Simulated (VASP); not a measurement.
# Ga3N3Cl in VASP: single point with PBE

Aim: the single point of Ga3N3Cl with PBE.

All numbers are computed with VASP 6.6.1; they aren't measurements. Logs are shortened: lines on timing, memory, paths and dates and some standing lists are left out, and cuts for length are marked.

## (1) The cell of the first run

The cell holds a slab with vacuum, 7 atoms: a = 3.217 Å, b = 3.217 Å, c = 21.220 Å, α = 90.00°, β = 90.00°, γ = 90.00°.

## (2) Single point, PBE, collinear spin

The input, INCAR:

```
SYSTEM = Ga3N3Cl
PREC = Accurate
ENCUT = 520
EDIFF = 1E-6
ISMEAR = 0
SIGMA = 0.05
LREAL = .FALSE.
LASPH = .TRUE.
NELM = 200
ALGO = Normal
ISIF = 2
LWAVE = .FALSE.
LCHARG = .FALSE.
ISPIN = 2
MAGMOM = 0 0 0 0 0 0 1
LORBIT = 11
LDIPOL = .TRUE.
IDIPOL = 3
DIPOL = 0.5 0.5 0.356
GGA = PE
NBANDS = 44
GGA_COMPAT = .FALSE.
NELMDL = -8
```

The input, KPOINTS:

```
regular mesh
0
G
  8 8 1
  0 0 0
```

The input, POSCAR:

```
Ga3N3Cl
1.0
    3.2165072845      0.0000000000      0.0000000000
    0.0000000000      3.2165072845      0.0000000000
    0.0000000000      0.0000000000     21.2198072894
N Ga Cl
3 3 1
Direct
    0.0000000000      0.5000000000      0.1885031257
    0.5000000000      0.0000000000      0.2956866680
    0.0000000000      0.5000000000      0.4029970640
    0.5000000000      0.5000000000      0.2420948968
    0.0000000000      0.0000000000      0.3470972838
    0.5000000000      0.5000000000      0.4580535137
    0.5000000000      0.6250000000      0.5562784352
```

Potentials or basis: VASP PAW PBE potentials, release 64 (N, Ga_d, Cl).

The run is started by

```
cat potpaw_PBE.64/N/POTCAR potpaw_PBE.64/Ga_d/POTCAR potpaw_PBE.64/Cl/POTCAR > POTCAR
mpirun -np 1 vasp_std > vasp.out
```

OUTCAR:

```text
SYSTEM = Ga3N3Cl
   PREC = Accurate
   ENCUT = 520
   EDIFF = 1E-6
   ISMEAR = 0
   LREAL = .FALSE.
   LASPH = .TRUE.
   NELM = 200
   ISIF = 2
   ISPIN = 2
   LORBIT = 11
   GGA = PE
   NELMDL = -8

 ion  position               nearest neighbor table
   1  0.000  0.500  0.189-   4 1.97   4 1.97
   2  0.500  0.000  0.296-   5 1.94   5 1.94   4 1.97   4 1.97
   3  0.000  0.500  0.403-   6 1.99   6 1.99   5 2.00   5 2.00
   4  0.500  0.500  0.242-   1 1.97   1 1.97   2 1.97   2 1.97
   5  0.000  0.000  0.347-   2 1.94   2 1.94   3 2.00   3 2.00
   6  0.500  0.500  0.458-   3 1.99   3 1.99   7 2.12
   7  0.500  0.625  0.556-   6 2.12

  LATTYP: Found a simple tetragonal cell.
 ALAT       =     3.2165072845
 C/A-ratio  =     6.5971581633

  Lattice vectors:

 A1 = (   3.2165072845,   0.0000000000,   0.0000000000)
 A2 = (   0.0000000000,   3.2165072845,   0.0000000000)
 A3 = (   0.0000000000,   0.0000000000,  21.2198072894)

Analysis of symmetry for initial positions (statically):
=====================================================================
 Subroutine PRICEL returns:
 Original cell was already a primitive cell.

 Routine SETGRP: Setting up the symmetry group for a
 simple tetragonal supercell.

 Subroutine GETGRP returns: Found  2 space group operations
 (whereof  2 operations were pure point group operations)
 out of a pool of 16 trial point group operations.

The static configuration has the point symmetry C_1h.

Analysis of symmetry for dynamics (positions and initial velocities):
=====================================================================
 Subroutine PRICEL returns:
 Original cell was already a primitive cell.

 Routine SETGRP: Setting up the symmetry group for a
 simple tetragonal supercell.

 Subroutine GETGRP returns: Found  2 space group operations
 (whereof  2 operations were pure point group operations)
 out of a pool of 16 trial point group operations.

The dynamic configuration has the point symmetry C_1h.

Analysis of structural, dynamic, and magnetic symmetry:
=====================================================================
 Subroutine PRICEL returns:
 Original cell was already a primitive cell.

 Routine SETGRP: Setting up the symmetry group for a
 simple tetragonal supercell.

 Subroutine GETGRP returns: Found  2 space group operations
 (whereof  2 operations were pure point group operations)
 out of a pool of 16 trial point group operations.

The overall configuration has the point symmetry C_1h.

 Subroutine INISYM returns: Found  2 space group operations
 (whereof  2 operations are pure point group operations),
 and found     1 'primitive' translations

----------------------------------------------------------------------------------------

                                     Primitive cell

  volume of cell :     219.5384

  direct lattice vectors                    reciprocal lattice vectors
     3.216507285  0.000000000  0.000000000     0.310896234  0.000000000  0.000000000
     0.000000000  3.216507285  0.000000000     0.000000000  0.310896234  0.000000000
     0.000000000  0.000000000 21.219807289     0.000000000  0.000000000  0.047125781

  length of vectors
     3.216507285  3.216507285 21.219807289     0.310896234  0.310896234  0.047125781

  position of ions in fractional coordinates (direct lattice)
     0.000000000  0.500000000  0.188503126
     0.500000000  0.000000000  0.295686668
     0.000000000  0.500000000  0.402997064
     0.500000000  0.500000000  0.242094897
     0.000000000  0.000000000  0.347097284
     0.500000000  0.500000000  0.458053514
     0.500000000  0.625000000  0.556278435

  ion indices of the primitive-cell ions
   primitive index   ion index
                 1           1
                 2           2
                 3           3
                 4           4
                 5           5
                 6           6
                 7           7

[... 51 lines left out ...]
 -0.375000  0.500000  0.000000      2.000000
   k-points           NKPTS =     25   k-points in BZ     NKDIM =     25   number of bands    NBANDS=     44
   number of dos      NEDOS =    301   number of ions     NIONS =      7
   total plane-waves  NPLWV =  92160
   dimension x,y,z NGX =    24 NGY =   24 NGZ =  160
   dimension x,y,z NGXF=    48 NGYF=   48 NGZF=  320
   ions per type =               3   3   1
   NGX,Y,Z   is equivalent  to a cutoff of  12.40, 12.40, 12.54 a.u.
   NGXF,Y,Z  is equivalent  to a cutoff of  24.81, 24.81, 25.07 a.u.
 SYSTEM =  Ga3N3Cl
   PREC   = accura    normal or accurate (medium, high low for compatibility)
   ISTART =      0    job   : 0-new  1-cont  2-samecut
   ICHARG =      2    charge: 1-file 2-atom 10-const
   ISPIN  =      2    spin polarized calculation?
   LNONCOLLINEAR =      F non collinear calculations
   LSORBIT =      F    spin-orbit coupling
   LASPH  =      T    aspherical Exc in radial PAW
   ENCUT  =  520.0 eV  38.22 Ry    6.18 a.u.   5.98  5.98 39.45*2*pi/ulx,y,z
   NELM   =    200;   NELMIN=  2; NELMDL= -8     # of ELM steps
   EDIFF  = 0.1E-05   stopping-criterion for ELM
   LREAL  =      F    real-space projection
[... 7 lines left out ...]
   TEBEG  =    0.0;   TEEND  =   0.0 temperature during run
   PSTRESS=    0.0 pullay stress
   NELECT =      61.0000    total number of electrons
   NUPDOWN=      -1.0000    fix difference up-down
   EMIN   =  10.00;   EMAX   =-10.00  energy-range for DOS
   EFERMI =   0.00;   METHOD = LEGACY
   ISMEAR =     0;   SIGMA  =   0.05  broadening in eV -4-tet -1-fermi 0-gaus
   EFERMI_NEDOS =   21; number of points for ismear=-14 and -15
   IALGO  =     38    algorithm
   IMIX   =      4    mixing-type and parameters
     AMIX     =   0.40;   BMIX     =  1.00
     AMIX_MAG =   1.60;   BMIX_MAG =  1.00
  volume/ion in A,a.u.               =      31.36       211.65
  Fermi-wavevector in a.u.,A,eV,Ry     =   1.068271  2.018739 15.526997  1.141202
  Thomas-Fermi vector in A             =   2.203913
   LORBIT       =     11    0 simple, 1 ext, 2 COOP (PROOUT), +10 PAW based schemes
   GGA     = PE    functional components
   LHFCALC =     F    Hartree Fock is set to
   AEXX    =    0.0000 exact exchange contribution
   IVDW    =     0    specifies the selected vdW correction
   LEPSILON=     F    determine dielectric tensor
   LRPA    =     F    only Hartree local field effects (RPA)
 spin polarized calculation
 Gauss-broadening in eV      SIGMA  =   0.05
  energy-cutoff  :      520.00
  volume of cell :      219.54
 maximum number of plane-waves:      5966
   NGX = 11   NGY = 11   NGZ = 79

 dipolmoment           0.000000      0.000000      0.000029 electrons x Angstroem

 number of electron      61.0000024 magnetization      -0.0085710

 number of electron      61.0000024 magnetization       0.0248950

 dipolmoment           0.000000      0.000000     -0.201637 electrons x Angstroem

 Free energy of the ion-electron system (eV)
  ---------------------------------------------------
  ext. energy  EPLUGINS =         0.00000000
  ---------------------------------------------------
  free energy    TOTEN  =       -34.59951618 eV

  energy without entropy =      -34.59458402  energy(sigma->0) =      -34.59705010

 E-fermi :  -1.5887     XC(G=0):  -5.3653

 val. band max:       -1.5939365530   @ k =  -0.1250   0.2500   0.0000
 cond. band min:      -1.5870677275   @ k =  -0.1250   0.2500   0.0000
 fundamental gap:      0.0068688255
 Fermi energy:        -1.5887002365

 spin component 1

 k-point     1 :       0.0000    0.0000    0.0000
  band No.  band energies     occupation
      1     -18.8862      1.00000
      2     -18.4744      1.00000
      3     -17.7592      1.00000
      4     -17.4939      1.00000
      5     -17.4659      1.00000
      6     -17.4361      1.00000
[... 1069 lines left out ...]
     41       7.3376      0.00000
     42       7.6921      0.00000

 [... further k-points ...]

 spin component 2

 k-point     1 :       0.0000    0.0000    0.0000
  band No.  band energies     occupation
      1     -18.8842      1.00000
      2     -18.4730      1.00000
      3     -17.7600      1.00000
      4     -17.4912      1.00000
      5     -17.4647      1.00000
      6     -17.4343      1.00000
[... 1069 lines left out ...]
     41       7.3493      0.00000
     42       7.7010      0.00000

 [... further k-points ...]

 [bands above 42 left out]

------------------------ aborting loop because EDIFF is reached ----------------------------------------

 vacuum level on the upper side and lower side of the slab       (xc-potential included)        -1.706         1.734

  FORCE on cell =-STRESS in cart. coord.  units (eV):
  Direction    XX          YY          ZZ          XY          YZ          ZX
  --------------------------------------------------------------------------------------
  -------------------------------------------------------------------------------------
  Total        0.2283931      2.6804192     -2.0464311      0.0000000      0.2892762      0.0000000
  in kB        1.6667985     19.5615284    -14.9347235      0.0000000      2.1111194      0.0000000
  external PRESSURE =       2.0978678 kB  Pullay stress =       0.0000000 kB

 VOLUME and BASIS-vectors are now :
 -----------------------------------------------------------------------------
  energy-cutoff  :      520.00
  volume of cell :      219.54
      direct lattice vectors                 reciprocal lattice vectors
     3.216507285  0.000000000  0.000000000     0.310896234  0.000000000  0.000000000
     0.000000000  3.216507285  0.000000000     0.000000000  0.310896234  0.000000000
     0.000000000  0.000000000 21.219807289     0.000000000  0.000000000  0.047125781

 POSITION                                       TOTAL-FORCE (eV/Angst)
 -----------------------------------------------------------------------------------
      0.00000      1.60825      4.00000         0.000000     -0.020778      1.450872
      1.60825      0.00000      6.27441         0.000000     -0.012391      1.454040
      0.00000      1.60825      8.55152         0.000000     -0.108932      1.735573
      1.60825      1.60825      5.13721         0.000000      0.013572     -2.504897
      0.00000      0.00000      7.36534         0.000000      0.051004     -0.788964
      1.60825      1.60825      9.71981         0.000000     -0.010245     -1.342533
      1.60825      2.01032     11.80412         0.000000      0.087769     -0.004093
 -----------------------------------------------------------------------------------
    total drift:                                0.000000      0.000017      0.000709

  FREE ENERGIE OF THE ION-ELECTRON SYSTEM (eV)
  ---------------------------------------------------
  free  energy   TOTEN  =       -34.5995161794 eV

  energy  without entropy=      -34.5945840227  energy(sigma->0) =      -34.59705010

 vacuum level on the upper side and lower side of the slab         3.389         6.917

 total charge

# of ion       s       p       d       tot
------------------------------------------
    1        1.319   2.144   0.000   3.463
    2        1.243   2.478   0.000   3.721
    3        1.252   2.425   0.000   3.677
    4        0.801   0.866  10.145  11.812
    5        0.798   0.845  10.157  11.800
    6        0.834   0.758  10.084  11.676
    7        1.613   3.503   0.000   5.116
--------------------------------------------------
tot          7.861  13.019  30.386  51.265

 magnetization (x)

# of ion       s       p       d       tot
------------------------------------------
    1       -0.000   0.002   0.000   0.002
    2        0.000  -0.002   0.000  -0.002
    3        0.000   0.001   0.000   0.001
    4       -0.000  -0.000  -0.001  -0.001
    5        0.000   0.000   0.000   0.001
    6        0.001   0.007   0.000   0.008
    7        0.000   0.001   0.000   0.002
--------------------------------------------------
tot          0.001   0.009  -0.000   0.010
```

Wall time 74 min (1 thread of Intel Xeon 8259CL, shared host); peak memory 0.6 GiB.

Results:

```
Free energy                                           : -34.5995 eV
Largest force                                         : 2.505 eV/Å
Net moment                                            : 0.02 μB per cell
Valence electrons inside the program's atomic spheres : N 3.46, 3.72, 3.68; Ga 11.81, 11.80, 11.68; Cl 5.12
```

Forces on the atoms (eV/Å):
```
N    0.000 -0.021  1.451
N    0.000 -0.012  1.454
N    0.000 -0.109  1.736
Ga   0.000  0.014 -2.505
Ga   0.000  0.051 -0.789
Ga   0.000 -0.010 -1.343
Cl   0.000  0.088 -0.004
```
